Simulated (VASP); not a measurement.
Write the native input for VASP 6.6.1 that does the following.

```yaml
Task: single point
Functional: r2SCAN
Potentials_or_basis: VASP PAW PBE potentials, release 64 (P, Sb, B)
Cutoff: 550 eV
k_mesh: 4 × 4 × 4
Occupations: gaussian, width 0.01 eV
Spin: no spin polarisation
Dipole_correction: no
Further_INCAR_settings: ALGO = Normal; EDIFF = 1e-06; NBANDS = 16
```

Crystal: B2SbP.

```xyz
4
Lattice="1.7341 1.0012 5.6871 -1.7341 1.0012 5.6871 0.0000 -2.0023 5.6871" Properties=species:S:1:pos:R:3 pbc="T T T"
P     0.0000    0.0000    0.0379
Sb    0.0000    0.0000    8.5155
B     0.0000    0.0000   10.8026
B     0.0000    0.0000    1.9705
```

These files were run (other wordings do the same):

POSCAR

```
B2SbP
1.0
    1.7340726550      1.0011673142      5.6870624058
   -1.7340726550      1.0011673142      5.6870624058
    0.0000000000     -2.0023346283      5.6870624058
P Sb B
1 1 2
Direct
    0.0022211913      0.0022211913      0.0022211913
    0.4991154555      0.4991154555      0.4991154555
    0.6331683187      0.6331683187      0.6331683187
    0.1154950345      0.1154950345      0.1154950345
```

INCAR.step1

```
SYSTEM = B2SbP
PREC = Accurate ; ENCUT = 550
ISMEAR = 0 ; SIGMA = 0.01
LREAL = .False. ; LASPH = .True.
NELM = 120 ; NBANDS = 16
GGA = PE ; ALGO = Normal
EDIFF = 1E-5 ; LWAVE = .True.
LCHARG = .False. ; GGA_COMPAT = .False.
```

INCAR.step2

```
SYSTEM = B2SbP
PREC = Accurate ; ENCUT = 550
EDIFF = 1E-6 ; ISMEAR = 0
SIGMA = 0.01 ; LREAL = .False.
LASPH = .True. ; NELM = 120
ALGO = Normal ; ISIF = 2
LWAVE = .False. ; LCHARG = .False.
METAGGA = R2SCAN ; LMIXTAU = .True.
NBANDS = 16 ; ISTART = 1
GGA_COMPAT = .False.
```

KPOINTS

```
Automatic mesh
0
Gamma
  4 4 4
  0 0 0
```

Potentials or basis: VASP PAW PBE potentials, release 64 (P, Sb, B).

Launch:

```bash
$ cat potpaw_PBE.64/P/POTCAR potpaw_PBE.64/Sb/POTCAR potpaw_PBE.64/B/POTCAR > POTCAR
$ cp INCAR.step1 INCAR
$ mpirun -np 1 vasp_std > vasp.out
$ cp INCAR.step2 INCAR
$ mpirun -np 1 vasp_std > vasp.out
```

Results of the run:

| Quantity | Value |
| --- | --- |
| Pressure | 0.4 GPa |
| Largest force | 0.125 eV/Å |
| Band gap on the k mesh | 0.59 eV (least direct gap 1.72 eV) |

Caveat: the k points lie up to 0.53 Å⁻¹ apart; semilocal functionals underestimate gaps, and a narrow one can read as zero; the PAW data sets were made with another functional, which shifts forces and pressure a little; spin-orbit coupling is left out, which moves the levels of the heavy elements.

Run time: 2.7 min on 1 thread of Intel Xeon 8259CL (shared host), peak memory 0.36 GiB.
